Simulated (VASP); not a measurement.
# W (Im-3m) in VASP: single point with LDA

Aim: the single point of W with LDA.

Program: VASP 6.6.1. These are calculated values, not measurements. Logs are shortened: lines on timing, memory, paths and dates and some standing lists are left out, and cuts for length are marked.

## (1) The cell of the first run

It takes space group Im-3m (No. 229, cubic). Conventional cell: a = 3.136 Å, b = 3.136 Å, c = 3.136 Å, α = 90.00°, β = 90.00°, γ = 90.00°. W (site symmetry m-3m) has 14 W at 2.72 to 3.14 Å within 3.6 Å.

## (2) Single point, LDA

Input file INCAR:

```
ALGO = Normal
EDIFF = 1E-6
ENCUT = 500
GGA_COMPAT = False
ISIF = 2
ISMEAR = 0
LASPH = True
LCHARG = False
LREAL = False
LWAVE = False
NBANDS = 13
NELM = 120
PREC = Accurate
SIGMA = 0.1
```

Input file KPOINTS:

```
k-points
0
Gamma
  18 18 18
```

Input file POSCAR:

```
W
1.0
   -1.5679295924      1.5679295924      1.5679295924
    1.5679295924     -1.5679295924      1.5679295924
    1.5679295924      1.5679295924     -1.5679295924
W
1
Direct
    0.0000000000      0.0000000000      0.0000000000
```

Potentials or basis: VASP PAW LDA potentials, release 64 (W_sv).

Command:

```
cat potpaw_LDA.64/W_sv/POTCAR > POTCAR
mpirun -np 1 vasp_std > vasp.out
```

OUTCAR:

```text
EDIFF = 1E-6
   ENCUT = 500
   ISIF = 2
   ISMEAR = 0
   LASPH = True
   LREAL = False
   NELM = 120
   PREC = Accurate

 ion  position               nearest neighbor table
   1  0.000  0.000  0.000-

  LATTYP: Found a body centered cubic cell.
 ALAT       =     3.1358591848

  Lattice vectors:

 A1 = (  -1.5679295924,   1.5679295924,   1.5679295924)
 A2 = (   1.5679295924,  -1.5679295924,   1.5679295924)
 A3 = (   1.5679295924,   1.5679295924,  -1.5679295924)

Analysis of symmetry for initial positions (statically):
=====================================================================
 Subroutine PRICEL returns:
 Original cell was already a primitive cell.

 Routine SETGRP: Setting up the symmetry group for a
 body centered cubic supercell.

 Subroutine GETGRP returns: Found 48 space group operations
 (whereof 48 operations were pure point group operations)
 out of a pool of 48 trial point group operations.

The static configuration has the point symmetry O_h .

Analysis of symmetry for dynamics (positions and initial velocities):
=====================================================================
 Subroutine PRICEL returns:
 Original cell was already a primitive cell.

 Routine SETGRP: Setting up the symmetry group for a
 body centered cubic supercell.

 Subroutine GETGRP returns: Found 48 space group operations
 (whereof 48 operations were pure point group operations)
 out of a pool of 48 trial point group operations.

The dynamic configuration has the point symmetry O_h .

 Subroutine INISYM returns: Found 48 space group operations
 (whereof 48 operations are pure point group operations),
 and found     1 'primitive' translations

----------------------------------------------------------------------------------------

                                     Primitive cell

  volume of cell :      15.4184

  direct lattice vectors                    reciprocal lattice vectors
    -1.567929592  1.567929592  1.567929592     0.000000000  0.318891870  0.318891870
     1.567929592 -1.567929592  1.567929592     0.318891870  0.000000000  0.318891870
     1.567929592  1.567929592 -1.567929592     0.318891870  0.318891870  0.000000000

  length of vectors
     2.715733717  2.715733717  2.715733717     0.450981208  0.450981208  0.450981208

  position of ions in fractional coordinates (direct lattice)
     0.000000000  0.000000000  0.000000000

  ion indices of the primitive-cell ions
   primitive index   ion index
                 1           1

----------------------------------------------------------------------------------------

 KPOINTS: k-points

Automatic generation of k-mesh.
 Grid dimensions read from file:
 generate k-points for:   18   18   18

 Generating k-lattice:

  Cartesian coordinates                     Fractional coordinates (reciprocal lattice)
     0.000000000  0.017716215  0.017716215     0.055555556  0.000000000  0.000000000
     0.017716215  0.000000000  0.017716215     0.000000000  0.055555556  0.000000000
     0.017716215  0.017716215  0.000000000     0.000000000  0.000000000  0.055555556

  Length of vectors
     0.025054512  0.025054512  0.025054512

  Shift w.r.t. Gamma in fractional coordinates (k-lattice)
     0.000000000  0.000000000  0.000000000

 Subroutine IBZKPT returns following result:
 ===========================================

 Found    195 irreducible k-points:

 Following reciprocal coordinates:
            Coordinates               Weight
  0.000000  0.000000  0.000000      1.000000
  0.055556  0.000000  0.000000     12.000000
  0.111111  0.000000  0.000000     12.000000
  0.166667  0.000000  0.000000     12.000000
  0.222222  0.000000  0.000000     12.000000
  0.277778  0.000000  0.000000     12.000000
[... 16 lines left out ...]
  0.333333  0.111111  0.000000     48.000000
  0.388889  0.111111  0.000000     48.000000
 [... further k-points ...]
   k-points           NKPTS =    195   k-points in BZ     NKDIM =    195   number of bands    NBANDS=     13
   number of dos      NEDOS =    301   number of ions     NIONS =      1
   total plane-waves  NPLWV =   8000
   dimension x,y,z NGX =    20 NGY =   20 NGZ =   20
   dimension x,y,z NGXF=    40 NGYF=   40 NGZF=   40
   ions per type =               1
   NGX,Y,Z   is equivalent  to a cutoff of  12.24, 12.24, 12.24 a.u.
   NGXF,Y,Z  is equivalent  to a cutoff of  24.49, 24.49, 24.49 a.u.
 SYSTEM =  unknown system
   PREC   = accura    normal or accurate (medium, high low for compatibility)
   ISTART =      0    job   : 0-new  1-cont  2-samecut
   ICHARG =      2    charge: 1-file 2-atom 10-const
   ISPIN  =      1    spin polarized calculation?
   LNONCOLLINEAR =      F non collinear calculations
   LSORBIT =      F    spin-orbit coupling
   LASPH  =      T    aspherical Exc in radial PAW
   ENCUT  =  500.0 eV  36.75 Ry    6.06 a.u.   4.95  4.95  4.95*2*pi/ulx,y,z
   NELM   =    120;   NELMIN=  2; NELMDL= -5     # of ELM steps
   EDIFF  = 0.1E-05   stopping-criterion for ELM
   LREAL  =      F    real-space projection
   EDIFFG = 0.1E-04   stopping-criterion for IOM
   NSW    =      0    number of steps for IOM
   IBRION =     -1    ionic relax: 0-MD 1-quasi-New 2-CG
   NFREE  =      0    steps in history (QN), initial steepest desc. (CG)
   ISIF   =      2    stress and relaxation
   ISYM   =      2    0-nonsym 1-usesym 2-fastsym
   POTIM  = 0.5000    time-step for ionic-motion
   TEBEG  =    0.0;   TEEND  =   0.0 temperature during run
   PSTRESS=    0.0 pullay stress
   NELECT =      14.0000    total number of electrons
   NUPDOWN=      -1.0000    fix difference up-down
   EMIN   =  10.00;   EMAX   =-10.00  energy-range for DOS
   EFERMI =   0.00;   METHOD = LEGACY
   ISMEAR =     0;   SIGMA  =   0.10  broadening in eV -4-tet -1-fermi 0-gaus
   EFERMI_NEDOS =   21; number of points for ismear=-14 and -15
   IALGO  =     38    algorithm
   IMIX   =      4    mixing-type and parameters
     AMIX     =   0.40;   BMIX     =  1.00
     AMIX_MAG =   1.60;   BMIX_MAG =  1.00
  volume/ion in A,a.u.               =      15.42       104.05
  Fermi-wavevector in a.u.,A,eV,Ry     =   1.585274  2.995733 34.192707  2.513093
  Thomas-Fermi vector in A             =   2.684764
   LORBIT       =      0    0 simple, 1 ext, 2 COOP (PROOUT), +10 PAW based schemes
   GGA     = CA    functional components
   LHFCALC =     F    Hartree Fock is set to
   AEXX    =    0.0000 exact exchange contribution
   IVDW    =     0    specifies the selected vdW correction
   LEPSILON=     F    determine dielectric tensor
   LRPA    =     F    only Hartree local field effects (RPA)
 non-spin polarized calculation
 Gauss-broadening in eV      SIGMA  =   0.10
  energy-cutoff  :      500.00
  volume of cell :       15.42
 maximum number of plane-waves:       405
   NGX =  9   NGY =  9   NGZ =  9

 number of electron      14.0000004 magnetization

 Free energy of the ion-electron system (eV)
  ---------------------------------------------------
  ext. energy  EPLUGINS =         0.00000000
  ---------------------------------------------------
  free energy    TOTEN  =       -14.10065644 eV

  energy without entropy =      -14.09690664  energy(sigma->0) =      -14.09878154

 E-fermi :  11.7140     XC(G=0): -13.9861

 val. band max:       11.6920839338   @ k =   0.3889   0.0556   0.0556
 cond. band min:      11.7147444605   @ k =  -0.2778   0.3333   0.2222
 fundamental gap:      0.0226605267
 Fermi energy:        11.7139679781

 k-point     1 :       0.0000    0.0000    0.0000
  band No.  band energies     occupation
      1     -61.9886      2.00000
      2     -25.7521      2.00000
      3     -25.7521      2.00000
      4     -25.7521      2.00000
      5       2.0322      2.00000
      6      10.4176      2.00000
      7      10.4176      2.00000
      8      10.4176      2.00000
      9      13.9795      0.00000
     10      13.9795      0.00000
     11      26.3639      0.00000
     12      26.3639      0.00000
     13      26.3639      0.00000

 k-point     2 :       0.0556    0.0000    0.0000
  band No.  band energies     occupation
      1     -61.9839      2.00000
      2     -25.7993      2.00000
      3     -25.7667      2.00000
      4     -25.7524      2.00000
      5       2.1881      2.00000
      6      10.3226      2.00000
      7      10.3975      2.00000
      8      10.5679      2.00000
      9      13.8248      0.00000
     10      13.9801      0.00000
     11      26.4989      0.00000
     12      26.6266      0.00000
     13      26.7553      0.00000

 k-point     3 :       0.1111    0.0000    0.0000
  band No.  band energies     occupation
      1     -61.9704      2.00000
      2     -25.9336      2.00000
      3     -25.8084      2.00000
      4     -25.7531      2.00000
      5       2.6373      2.00000
      6      10.0604      2.00000
      7      10.3093      2.00000
      8      11.0138      2.00000
      9      13.4958      0.00000
     10      13.9897      0.00000
     11      26.8416      0.00000
     12      27.3907      0.00000
     13      27.7609      0.00000
[... 305 lines left out ...]
 k-point    23 :       0.3333    0.1111    0.0000
  band No.  band energies     occupation
      1     -61.8449      2.00000
      2     -27.0004      2.00000
      3     -26.2077      2.00000
      4     -25.8232      2.00000
      5       5.7860      2.00000
      6       8.3179      2.00000
      7      10.4954      2.00000
      8      13.6908      0.00000
      9      14.9044      0.00000
     10      17.3194      0.00000
     11      24.1166      0.00000
     12      25.3858      0.00000
     13      30.0596      0.00000

 k-point    24 :       0.3889    0.1111    0.0000
  band No.  band energies     occupation
      1     -61.8320      2.00000
      2     -27.0983      2.00000
      3     -26.2560      2.00000
      4     -25.8250      2.00000
      5       5.7518      2.00000
      6       8.1724      2.00000
      7      11.2741      2.00000
      8      13.7769      0.00000
      9      15.1610      0.00000
     10      18.4123      0.00000
     11      23.0618      0.00000
     12      24.5140      0.00000
     13      29.0192      0.00000

 [... further k-points ...]
[... 5 lines left out ...]
  --------------------------------------------------------------------------------------
  -------------------------------------------------------------------------------------
  Total        0.1881504      0.1881504      0.1881504      0.0000000     -0.0000000      0.0000000
  in kB       19.5513200     19.5513200     19.5513200      0.0000000     -0.0000000      0.0000000
  external PRESSURE =      19.5513200 kB  Pullay stress =       0.0000000 kB

 VOLUME and BASIS-vectors are now :
 -----------------------------------------------------------------------------
  energy-cutoff  :      500.00
  volume of cell :       15.42
      direct lattice vectors                 reciprocal lattice vectors
    -1.567929592  1.567929592  1.567929592     0.000000000  0.318891870  0.318891870
     1.567929592 -1.567929592  1.567929592     0.318891870  0.000000000  0.318891870
     1.567929592  1.567929592 -1.567929592     0.318891870  0.318891870  0.000000000

 POSITION                                       TOTAL-FORCE (eV/Angst)
 -----------------------------------------------------------------------------------
      0.00000      0.00000      0.00000         0.000000     -0.000000     -0.000000
 -----------------------------------------------------------------------------------
    total drift:                                0.000000     -0.000000      0.000000

  FREE ENERGIE OF THE ION-ELECTRON SYSTEM (eV)
  ---------------------------------------------------
  free  energy   TOTEN  =       -14.1006564405 eV

  energy  without entropy=      -14.0969066354  energy(sigma->0) =      -14.09878154
```

Wall time 33 s (1 thread of Intel Xeon 8259CL, shared host); peak memory 0.15 GiB.

Results:

- Free energy: -14.1007 eV
- Pressure: 2.0 GPa
- Band gap on the k mesh: zero (bands 7 and 8 overlap by 6.66 eV)

Levels at points of the mesh, in eV from the Fermi level:
```
           k point  band 3  band 4  band 5  band 6  band 7  band 8  band 9  band 10  band 11  band 12
(0.00, 0.00, 0.00)  -37.47  -37.47   -9.68   -1.30   -1.30   -1.30    2.27     2.27    14.65    14.65
(0.50, 0.00, 0.00)  -37.93  -37.48   -6.43   -3.71    0.95    2.19    3.18     6.40    11.56    11.65
(0.50, 0.50, 0.50)  -38.47  -38.47   -6.06   -6.06    5.36    5.36    5.36     8.59     8.59     8.59
```

Caveat: spin-orbit coupling is left out, which moves the levels of the heavy elements.

The gap in the log of VASP goes by the Fermi energy; the results here count the filled bands.